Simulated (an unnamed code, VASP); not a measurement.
# Sr: VASP beside the unnamed code

```
Sr
1.0
     4.27025    0.00000    0.00000
    -2.13512    3.69814    0.00000
     0.00000    0.00000    6.98643
Sr
2
Direct
  0.33333 0.66667 0.25000
  0.66667 0.33333 0.75000
```

Alike in both runs: functional PBE; k mesh 12 × 12 × 8; occupations gaussian, width 0.1 eV; no spin polarisation.

The unnamed code relaxed the structure, and its values are those at the end. VASP's run is a single point on that final structure, the one shown.

|  | VASP | unnamed code |
| --- | --- | --- |
| version | VASP 6.6.1 | unnamed code |
| potentials or method | VASP PAW PBE potentials, release 64 (Sr_sv) | scalar-relativistic, plane waves, PAW |
| plane-wave cutoff (eV) | 520 | 420 |
| valence electrons in the cell | 20 | 20 |

```tsv
	VASP	unnamed code	unnamed code less VASP
gap on the k mesh at the Fermi level (eV)	none	none	-
pressure (GPa)	0.0	0.0	0.00
```

A gap of «none» marks a metal or a gap that the smearing closes.

How long it took:

- unnamed code: 67 s of wall time on 1 thread (processor not recorded), started by `dft run input.yaml --threads 1 --pin off --max-ram 1331MiB --backend cpu --events-out ev --progress --plain --runs-dir out`.

Each run was timed once on a shared host, so it is rough. The unnamed code's time covers its whole relaxation, of 5 steps. The unnamed code was a development build.
